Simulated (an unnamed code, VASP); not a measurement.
**Ga: VASP beside the unnamed code**

```
Ga
1.0
     2.23505   -3.79866   -0.33526
     2.23505    3.79866   -0.33526
    -0.67347    0.00000    5.16324
Ga
4
Direct
  0.15592 0.84408 0.08325
  0.65592 0.34408 0.41675
  0.84408 0.15592 0.91675
  0.34408 0.65592 0.58325
```

Change from the starting cell: engineering shear strain xz -0.3000, normal strain along z +0.1500.

Alike in both runs: task single point; functional PBEsol; k mesh 10 × 10 × 10; occupations gaussian, width 0.15 eV; no spin polarisation.

|  | VASP | unnamed code |
| --- | --- | --- |
| version | VASP 6.6.1 | unnamed code |
| potentials or method | VASP PAW PBE potentials, release 64 (Ga_d) | scalar-relativistic, plane waves, PAW |
| plane-wave cutoff (eV) | 520 | 420 |
| valence electrons in the cell | 52 | 52 |

```csv
,VASP,unnamed code,unnamed code less VASP
gap on the k mesh at the Fermi level (eV),none,none,-
pressure (GPa),-1.9,-1.9,-0.04
"traceless stress, the component that is largest in VASP (GPa)",4.64,4.63,-0.008
rms of the force components (eV/Å),0.427,0.427,-0.0002
```

VASP's potentials were made for PBE, not for PBEsol. Atom by atom the forces differ by 0.001 eV/Å (rms over components). A gap of «none» marks a metal or a gap that the smearing closes.

How long it took:

- unnamed code: 35 s of wall time on 4 threads of an Intel Xeon at 2.5 GHz (Skylake/Cascade Lake), started by `dft run input.yaml --threads 4 --pin off --max-ram 8192MiB --backend cpu --events-out ev --progress --plain --runs-dir out`.

Each time is that of a single run on a host shared with other jobs, which can slow it. A run may also have computed things that aren't shown. The unnamed code was a development build.
